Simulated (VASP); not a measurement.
# Bi (P6_3/mmc) in VASP: further runs

Runs on Bi. Level: r2SCAN. Tasks: single point, relaxation of cell and atoms.

Everything below comes from runs of VASP 6.6.1. Logs are shortened: lines on timing, memory, paths and dates and some standing lists are left out, and cuts for length are marked.

### 1 The cell of the first run

Symmetry: P6_3/mmc, No. 194, hexagonal system. Conventional cell: a = 3.095 Å, b = 3.095 Å, c = 4.788 Å, α = 90.00°, β = 90.00°, γ = 120.00°. Within 3.9 Å of Bi (site symmetry -6m2) lie 12 Bi at 2.99 to 3.09 Å.

This isn't the form of Bi at room conditions, which is rhombohedral.

### 2 Single point, r2SCAN

File POSCAR:

```
Bi
1.0
    3.0945315840      0.0000000000      0.0000000000
   -1.5472657920      2.6799429646      0.0000000000
    0.0000000000      0.0000000000      4.7877257925
Bi
2
Direct
    0.3333333333      0.6666666667      0.2500000000
    0.6666666667      0.3333333333      0.7500000000
```

File INCAR.step1:

```
ALGO = Normal
EDIFF = 1E-4
ENCUT = 520
GGA = PE
ISMEAR = 0
LASPH = T
LCHARG = F
LREAL = F
LWAVE = T
NBANDS = 22
NELM = 100
PREC = Accurate
SIGMA = 0.1
```

File INCAR.step2:

```
ALGO = Normal
EDIFF = 1E-6
ENCUT = 520
ISIF = 2
ISMEAR = 0
ISTART = 1
LASPH = T
LCHARG = F
LMIXTAU = T
LREAL = F
LWAVE = F
METAGGA = R2SCAN
NBANDS = 22
NELM = 100
PREC = Accurate
SIGMA = 0.1
```

File KPOINTS:

```
k-points
0
Gamma
  6 6 4
```

Potentials or basis: VASP PAW PBE potentials, release 64 (Bi_d).

On the command line:

```sh
$ cat potpaw_PBE.64/Bi_d/POTCAR > POTCAR
$ cp INCAR.step1 INCAR
$ mpirun -np 1 vasp_std > vasp.out
$ cp INCAR.step2 INCAR
$ mpirun -np 1 vasp_std > vasp.out
```

OUTCAR:

```text
EDIFF = 1E-6
   ENCUT = 520
   ISIF = 2
   ISMEAR = 0
   ISTART = 1
   LASPH = T
   LREAL = F
   METAGGA = R2SCAN
   NELM = 100
   PREC = Accurate

 ion  position               nearest neighbor table
   1  0.333  0.667  0.250-   2 2.99   2 2.99   2 2.99   2 2.99   2 2.99   2 2.99
   2  0.667  0.333  0.750-   1 2.99   1 2.99   1 2.99   1 2.99   1 2.99   1 2.99

  LATTYP: Found a hexagonal cell.
 ALAT       =     3.0945315840
 C/A-ratio  =     1.5471568677

  Lattice vectors:

 A1 = (   3.0945315840,   0.0000000000,   0.0000000000)
 A2 = (  -1.5472657920,   2.6799429646,   0.0000000000)
 A3 = (   0.0000000000,   0.0000000000,   4.7877257925)

Analysis of symmetry for initial positions (statically):
=====================================================================
 Subroutine PRICEL returns:
 Original cell was already a primitive cell.

 Routine SETGRP: Setting up the symmetry group for a
 hexagonal supercell.

 Subroutine GETGRP returns: Found 24 space group operations
 (whereof 12 operations were pure point group operations)
 out of a pool of 24 trial point group operations.

The static configuration has the point symmetry D_3d.
 The point group associated with its full space group is D_6h.

Analysis of symmetry for dynamics (positions and initial velocities):
=====================================================================
 Subroutine PRICEL returns:
 Original cell was already a primitive cell.

 Routine SETGRP: Setting up the symmetry group for a
 hexagonal supercell.

 Subroutine GETGRP returns: Found 24 space group operations
 (whereof 12 operations were pure point group operations)
 out of a pool of 24 trial point group operations.

The dynamic configuration has the point symmetry D_3d.
 The point group associated with its full space group is D_6h.

 Subroutine INISYM returns: Found 24 space group operations
 (whereof 12 operations are pure point group operations),
 and found     1 'primitive' translations

----------------------------------------------------------------------------------------

                                     Primitive cell

  volume of cell :      39.7054

  direct lattice vectors                    reciprocal lattice vectors
     3.094531584  0.000000000  0.000000000     0.323150685  0.186571135  0.000000000
    -1.547265792  2.679942965  0.000000000     0.000000000  0.373142270  0.000000000
     0.000000000  0.000000000  4.787725792     0.000000000  0.000000000  0.208867434
[... 77 lines left out ...]
   LASPH  =      T    aspherical Exc in radial PAW
   ENCUT  =  520.0 eV  38.22 Ry    6.18 a.u.   5.75  5.75  8.90*2*pi/ulx,y,z
   NELM   =    100;   NELMIN=  2; NELMDL=  0     # of ELM steps
   EDIFF  = 0.1E-05   stopping-criterion for ELM
   LREAL  =      F    real-space projection
   EDIFFG = 0.1E-04   stopping-criterion for IOM
   NSW    =      0    number of steps for IOM
   IBRION =     -1    ionic relax: 0-MD 1-quasi-New 2-CG
   NFREE  =      0    steps in history (QN), initial steepest desc. (CG)
   ISIF   =      2    stress and relaxation
   ISYM   =      2    0-nonsym 1-usesym 2-fastsym
   POTIM  = 0.5000    time-step for ionic-motion
   TEBEG  =    0.0;   TEEND  =   0.0 temperature during run
   PSTRESS=    0.0 pullay stress
   NELECT =      30.0000    total number of electrons
   NUPDOWN=      -1.0000    fix difference up-down
   EMIN   =  10.00;   EMAX   =-10.00  energy-range for DOS
   EFERMI =   0.00;   METHOD = LEGACY
   ISMEAR =     0;   SIGMA  =   0.10  broadening in eV -4-tet -1-fermi 0-gaus
   EFERMI_NEDOS =   21; number of points for ismear=-14 and -15
   IALGO  =     38    algorithm
   IMIX   =      4    mixing-type and parameters
     AMIX     =   0.40;   BMIX     =  1.00
     AMIX_MAG =   1.60;   BMIX_MAG =  1.00
  volume/ion in A,a.u.               =      19.85       133.97
  Fermi-wavevector in a.u.,A,eV,Ry     =   1.491072  2.817718 30.249782  2.223296
  Thomas-Fermi vector in A             =   2.603774
   LORBIT       =      0    0 simple, 1 ext, 2 COOP (PROOUT), +10 PAW based schemes
   METAGGA = R2SCAN    functional components
   LHFCALC =     F    Hartree Fock is set to
   AEXX    =    0.0000 exact exchange contribution
   IVDW    =     0    specifies the selected vdW correction
   LEPSILON=     F    determine dielectric tensor
   LRPA    =     F    only Hartree local field effects (RPA)
 non-spin polarized calculation
 Gauss-broadening in eV      SIGMA  =   0.10
  energy-cutoff  :      520.00
  volume of cell :       39.71
 maximum number of plane-waves:      1085
 NGX is ok and might be reduce to    24
   NGX = 11   NGY = 11   NGZ = 17

 number of electron      30.0000014 magnetization

 Free energy of the ion-electron system (eV)
  ---------------------------------------------------
  ext. energy  EPLUGINS =         0.00000000
  ---------------------------------------------------
  free energy    TOTEN  =      -113.10161107 eV

  energy without entropy =     -113.09489405  energy(sigma->0) =     -113.09825256

 E-fermi :  15.0567     XC(G=0): -13.7410

 val. band max:       14.9297436865   @ k =   0.1667   0.0000   0.0000
 cond. band min:      15.0656897131   @ k =   0.1667   0.0000   0.5000
 fundamental gap:      0.1359460266
 Fermi energy:        15.0566698807

 k-point     1 :       0.0000    0.0000    0.0000
  band No.  band energies     occupation
      1      -9.8031      2.00000
      2      -9.6130      2.00000
      3      -9.5884      2.00000
      4      -9.5884      2.00000
      5      -9.5460      2.00000
      6      -9.5460      2.00000
[... 514 lines left out ...]
     21      25.6510      0.00000
     22      25.6510      0.00000

------------------------ aborting loop because EDIFF is reached ----------------------------------------

  FORCE on cell =-STRESS in cart. coord.  units (eV):
  Direction    XX          YY          ZZ          XY          YZ          ZX
  --------------------------------------------------------------------------------------
  -------------------------------------------------------------------------------------
  Total       16.4245906     16.4245906     21.4816235      0.0000000     -0.0000000      0.0000000
  in kB      662.7586358    662.7586358    866.8180437      0.0000000     -0.0000000      0.0000000
  external PRESSURE =     730.7784384 kB  Pullay stress =       0.0000000 kB

 VOLUME and BASIS-vectors are now :
 -----------------------------------------------------------------------------
  energy-cutoff  :      520.00
  volume of cell :       39.71
      direct lattice vectors                 reciprocal lattice vectors
     3.094531584  0.000000000  0.000000000     0.323150685  0.186571135  0.000000000
    -1.547265792  2.679942965  0.000000000     0.000000000  0.373142270  0.000000000
     0.000000000  0.000000000  4.787725792     0.000000000  0.000000000  0.208867434

 POSITION                                       TOTAL-FORCE (eV/Angst)
 -----------------------------------------------------------------------------------
     -0.00000      1.78663      1.19693         0.000000      0.000000      0.000000
      1.54727      0.89331      3.59079        -0.000000      0.000000      0.000000
 -----------------------------------------------------------------------------------
    total drift:                               -0.000000      0.000000      0.000000

  FREE ENERGIE OF THE ION-ELECTRON SYSTEM (eV)
  ---------------------------------------------------
  free  energy   TOTEN  =      -113.1016110691 eV

  energy  without entropy=     -113.0948940475  energy(sigma->0) =     -113.09825256
```

Run time: 91 s. Hardware: 1 thread of Intel Xeon 8259CL, shared host; peak memory 0.16 GiB.

What came out:

```
Free energy            : -113.1016 eV
Pressure               : 73.1 GPa
Band gap on the k mesh : zero (bands 15 and 16 overlap by 11.26 eV)
```

Stress tensor (GPa, compression positive):
```
66.28  0.00  0.00
 0.00 66.28  0.00
 0.00  0.00 86.68
```

Caveat: the k points lie up to 0.39 Å⁻¹ apart, too coarse for converged energies and pressures of a metal; the PAW data sets were made with another functional, which shifts forces and pressure a little; spin-orbit coupling is left out, which moves the levels of the heavy elements.

(Part 1 of 3 ends here.)
